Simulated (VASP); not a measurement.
# Cu (Fm-3m) in VASP: single point with LDA

Aim: the single point of Cu with LDA.

All numbers are computed with VASP 6.6.1; they aren't measurements. Logs are shortened: lines on timing, memory, paths and dates and some standing lists are left out, and cuts for length are marked.

## Step 1: The cell of the first run

Symmetry: Fm-3m, No. 225, cubic system. The conventional cell has a = 3.518 Å, b = 3.518 Å, c = 3.518 Å, α = 90.00°, β = 90.00°, γ = 90.00°. Cu (site symmetry m-3m) has 12 Cu at 2.49 Å within 3.3 Å.

## Step 2: Single point, LDA

Input file INCAR:

```
SYSTEM = Cu
PREC = Accurate
ENCUT = 600
EDIFF = 1E-6
ISMEAR = 0
SIGMA = 0.1
LREAL = .FALSE.
LASPH = .TRUE.
NELM = 120
ALGO = Normal
ISIF = 2
LWAVE = .FALSE.
LCHARG = .FALSE.
GGA = CA
NBANDS = 12
GGA_COMPAT = .FALSE.
```

Input file KPOINTS:

```
Automatic mesh
0
G
  20 20 20
  0 0 0
```

Input file POSCAR:

```
Cu
1.0
    0.0000000000      1.7589678506      1.7589678506
    1.7589678506      0.0000000000      1.7589678506
    1.7589678506      1.7589678506      0.0000000000
Cu
1
Direct
    0.0000000000      0.0000000000      0.0000000000
```

Potentials or basis: VASP PAW LDA potentials, release 64 (Cu).

Launch:

```bash
$ cat potpaw_LDA.64/Cu/POTCAR > POTCAR
$ mpirun -np 1 vasp_std > vasp.out
```

OUTCAR:

```text
SYSTEM = Cu
   PREC = Accurate
   ENCUT = 600
   EDIFF = 1E-6
   ISMEAR = 0
   LREAL = .FALSE.
   LASPH = .TRUE.
   NELM = 120
   ISIF = 2
   GGA = CA

 ion  position               nearest neighbor table
   1  0.000  0.000  0.000-

  LATTYP: Found a face centered cubic cell.
 ALAT       =     3.5179357012

  Lattice vectors:

 A1 = (   0.0000000000,   1.7589678506,   1.7589678506)
 A2 = (   1.7589678506,   0.0000000000,   1.7589678506)
 A3 = (   1.7589678506,   1.7589678506,   0.0000000000)

Analysis of symmetry for initial positions (statically):
=====================================================================
 Subroutine PRICEL returns:
 Original cell was already a primitive cell.

 Routine SETGRP: Setting up the symmetry group for a
 face centered cubic supercell.

 Subroutine GETGRP returns: Found 48 space group operations
 (whereof 48 operations were pure point group operations)
 out of a pool of 48 trial point group operations.

The static configuration has the point symmetry O_h .

Analysis of symmetry for dynamics (positions and initial velocities):
=====================================================================
 Subroutine PRICEL returns:
 Original cell was already a primitive cell.

 Routine SETGRP: Setting up the symmetry group for a
 face centered cubic supercell.

 Subroutine GETGRP returns: Found 48 space group operations
 (whereof 48 operations were pure point group operations)
 out of a pool of 48 trial point group operations.

The dynamic configuration has the point symmetry O_h .

 Subroutine INISYM returns: Found 48 space group operations
 (whereof 48 operations are pure point group operations),
 and found     1 'primitive' translations

----------------------------------------------------------------------------------------

                                     Primitive cell

  volume of cell :      10.8844

  direct lattice vectors                    reciprocal lattice vectors
     0.000000000  1.758967851  1.758967851    -0.284257612  0.284257612  0.284257612
     1.758967851  0.000000000  1.758967851     0.284257612 -0.284257612  0.284257612
     1.758967851  1.758967851  0.000000000     0.284257612  0.284257612 -0.284257612

  length of vectors
     2.487556190  2.487556190  2.487556190     0.492348626  0.492348626  0.492348626

  position of ions in fractional coordinates (direct lattice)
     0.000000000  0.000000000  0.000000000

  ion indices of the primitive-cell ions
   primitive index   ion index
                 1           1

----------------------------------------------------------------------------------------

 KPOINTS: Automatic mesh

Automatic generation of k-mesh.
 Grid dimensions read from file:
 generate k-points for:   20   20   20

 Generating k-lattice:

  Cartesian coordinates                     Fractional coordinates (reciprocal lattice)
    -0.014212881  0.014212881  0.014212881     0.050000000  0.000000000  0.000000000
     0.014212881 -0.014212881  0.014212881     0.000000000  0.050000000  0.000000000
     0.014212881  0.014212881 -0.014212881     0.000000000  0.000000000  0.050000000

  Length of vectors
     0.024617431  0.024617431  0.024617431

  Shift w.r.t. Gamma in fractional coordinates (k-lattice)
     0.000000000  0.000000000  0.000000000

 Subroutine IBZKPT returns following result:
 ===========================================

 Found    256 irreducible k-points:

 Following reciprocal coordinates:
            Coordinates               Weight
  0.000000  0.000000  0.000000      1.000000
  0.050000  0.000000  0.000000      8.000000
  0.100000  0.000000  0.000000      8.000000
  0.150000  0.000000  0.000000      8.000000
  0.200000  0.000000  0.000000      8.000000
  0.250000  0.000000  0.000000      8.000000
[... 16 lines left out ...]
 -0.400000  0.050000  0.000000     24.000000
 -0.350000  0.050000  0.000000     24.000000
 [... further k-points ...]
   k-points           NKPTS =    256   k-points in BZ     NKDIM =    256   number of bands    NBANDS=     12
   number of dos      NEDOS =    301   number of ions     NIONS =      1
   total plane-waves  NPLWV =   8000
   dimension x,y,z NGX =    20 NGY =   20 NGZ =   20
   dimension x,y,z NGXF=    40 NGYF=   40 NGZF=   40
   ions per type =               1
   NGX,Y,Z   is equivalent  to a cutoff of  13.37, 13.37, 13.37 a.u.
   NGXF,Y,Z  is equivalent  to a cutoff of  26.73, 26.73, 26.73 a.u.
 SYSTEM =  Cu
   PREC   = accura    normal or accurate (medium, high low for compatibility)
   ISTART =      0    job   : 0-new  1-cont  2-samecut
   ICHARG =      2    charge: 1-file 2-atom 10-const
   ISPIN  =      1    spin polarized calculation?
   LNONCOLLINEAR =      F non collinear calculations
   LSORBIT =      F    spin-orbit coupling
   LASPH  =      T    aspherical Exc in radial PAW
   ENCUT  =  600.0 eV  44.10 Ry    6.64 a.u.   4.97  4.97  4.97*2*pi/ulx,y,z
   NELM   =    120;   NELMIN=  2; NELMDL= -5     # of ELM steps
   EDIFF  = 0.1E-05   stopping-criterion for ELM
   LREAL  =      F    real-space projection
   EDIFFG = 0.1E-04   stopping-criterion for IOM
   NSW    =      0    number of steps for IOM
   IBRION =     -1    ionic relax: 0-MD 1-quasi-New 2-CG
   NFREE  =      0    steps in history (QN), initial steepest desc. (CG)
   ISIF   =      2    stress and relaxation
   ISYM   =      2    0-nonsym 1-usesym 2-fastsym
   POTIM  = 0.5000    time-step for ionic-motion
   TEBEG  =    0.0;   TEEND  =   0.0 temperature during run
   PSTRESS=    0.0 pullay stress
   NELECT =      11.0000    total number of electrons
   NUPDOWN=      -1.0000    fix difference up-down
   EMIN   =  10.00;   EMAX   =-10.00  energy-range for DOS
   EFERMI =   0.00;   METHOD = LEGACY
   ISMEAR =     0;   SIGMA  =   0.10  broadening in eV -4-tet -1-fermi 0-gaus
   EFERMI_NEDOS =   21; number of points for ismear=-14 and -15
   IALGO  =     38    algorithm
   IMIX   =      4    mixing-type and parameters
     AMIX     =   0.40;   BMIX     =  1.00
     AMIX_MAG =   1.60;   BMIX_MAG =  1.00
  volume/ion in A,a.u.               =      10.88        73.45
  Fermi-wavevector in a.u.,A,eV,Ry     =   1.642875  3.104583 36.722640  2.699038
  Thomas-Fermi vector in A             =   2.733104
   LORBIT       =      0    0 simple, 1 ext, 2 COOP (PROOUT), +10 PAW based schemes
   GGA     = CA    functional components
   LHFCALC =     F    Hartree Fock is set to
   AEXX    =    0.0000 exact exchange contribution
   IVDW    =     0    specifies the selected vdW correction
   LEPSILON=     F    determine dielectric tensor
   LRPA    =     F    only Hartree local field effects (RPA)
 non-spin polarized calculation
 Gauss-broadening in eV      SIGMA  =   0.10
  energy-cutoff  :      600.00
  volume of cell :       10.88
 maximum number of plane-waves:       380
   NGX =  9   NGY =  9   NGZ =  9

 number of electron      10.9999998 magnetization

 Free energy of the ion-electron system (eV)
  ---------------------------------------------------
  ext. energy  EPLUGINS =         0.00000000
  ---------------------------------------------------
  free energy    TOTEN  =        -4.70904734 eV

  energy without entropy =       -4.70779778  energy(sigma->0) =       -4.70842256

 E-fermi :   8.3825     XC(G=0): -13.5866

 val. band max:        8.3262964054   @ k =   0.4500   0.3000   0.0000
 cond. band min:       8.3932715900   @ k =   0.5000   0.2500   0.1000
 fundamental gap:      0.0669751847
 Fermi energy:         8.3824898591

 k-point     1 :       0.0000    0.0000    0.0000
  band No.  band energies     occupation
      1      -1.5799      2.00000
      2       5.0722      2.00000
      3       5.0722      2.00000
      4       5.0722      2.00000
      5       6.0229      2.00000
      6       6.0229      2.00000
      7      31.7310      0.00000
      8      34.8549      0.00000
      9      34.8549      0.00000
     10      34.8549      0.00000
     11      37.4738      0.00000
     12      37.4738      0.00000

 k-point     2 :       0.0500    0.0000    0.0000
  band No.  band energies     occupation
      1      -1.4832      2.00000
      2       5.0498      2.00000
      3       5.0921      2.00000
      4       5.0921      2.00000
      5       6.0148      2.00000
      6       6.0148      2.00000
      7      31.2995      0.00000
      8      33.5296      0.00000
      9      34.5506      0.00000
     10      34.5506      0.00000
     11      37.9070      0.00000
     12      37.9070      0.00000

 k-point     3 :       0.1000    0.0000    0.0000
  band No.  band energies     occupation
      1      -1.1958      2.00000
      2       4.9877      2.00000
      3       5.1453      2.00000
      4       5.1453      2.00000
      5       5.9963      2.00000
      6       5.9963      2.00000
      7      29.3953      0.00000
      8      32.6808      0.00000
      9      33.9547      0.00000
     10      33.9547      0.00000
     11      38.8481      0.00000
     12      38.8481      0.00000
[... 286 lines left out ...]
 k-point    23 :      -0.4000    0.0500    0.0000
  band No.  band energies     occupation
      1       2.7070      2.00000
      2       5.0485      2.00000
      3       5.1016      2.00000
      4       5.8663      2.00000
      5       6.5247      2.00000
      6       7.0155      2.00000
      7      14.2609      0.00000
      8      29.1570      0.00000
      9      31.1227      0.00000
     10      32.0216      0.00000
     11      35.0008      0.00000
     12      36.4419      0.00000

 k-point    24 :      -0.3500    0.0500    0.0000
  band No.  band energies     occupation
      1       2.3702      2.00000
      2       5.1058      2.00000
      3       5.1516      2.00000
      4       5.2914      2.00000
      5       6.3768      2.00000
      6       6.6933      2.00000
      7      16.1737      0.00000
      8      29.1249      0.00000
      9      31.5143      0.00000
     10      32.7977      0.00000
     11      35.0703      0.00000
     12      36.9183      0.00000

 [... further k-points ...]

------------------------ aborting loop because EDIFF is reached ----------------------------------------

  FORCE on cell =-STRESS in cart. coord.  units (eV):
  Direction    XX          YY          ZZ          XY          YZ          ZX
  --------------------------------------------------------------------------------------
  -------------------------------------------------------------------------------------
  Total        0.0668363      0.0668363      0.0668363      0.0000000      0.0000000     -0.0000000
  in kB        9.8382893      9.8382893      9.8382893      0.0000000      0.0000000     -0.0000000
  external PRESSURE =       9.8382893 kB  Pullay stress =       0.0000000 kB

 VOLUME and BASIS-vectors are now :
 -----------------------------------------------------------------------------
  energy-cutoff  :      600.00
  volume of cell :       10.88
      direct lattice vectors                 reciprocal lattice vectors
     0.000000000  1.758967851  1.758967851    -0.284257612  0.284257612  0.284257612
     1.758967851  0.000000000  1.758967851     0.284257612 -0.284257612  0.284257612
     1.758967851  1.758967851  0.000000000     0.284257612  0.284257612 -0.284257612

 POSITION                                       TOTAL-FORCE (eV/Angst)
 -----------------------------------------------------------------------------------
      0.00000      0.00000      0.00000         0.000000      0.000000      0.000000
 -----------------------------------------------------------------------------------
    total drift:                                0.000000     -0.000000      0.000000

  FREE ENERGIE OF THE ION-ELECTRON SYSTEM (eV)
  ---------------------------------------------------
  free  energy   TOTEN  =        -4.7090473408 eV

  energy  without entropy=       -4.7077977846  energy(sigma->0) =       -4.70842256
```

Run time: 32 s. Hardware: 1 thread of Intel Xeon 8481C, shared host; peak memory 0.15 GiB.

Results:

- Free energy: -4.7090 eV
- Pressure: 1.0 GPa
- Band gap on the k mesh: zero (an odd number of electrons rules out a gap without spin polarisation)

The gap in the log of VASP goes by the Fermi energy; the results here count the filled bands.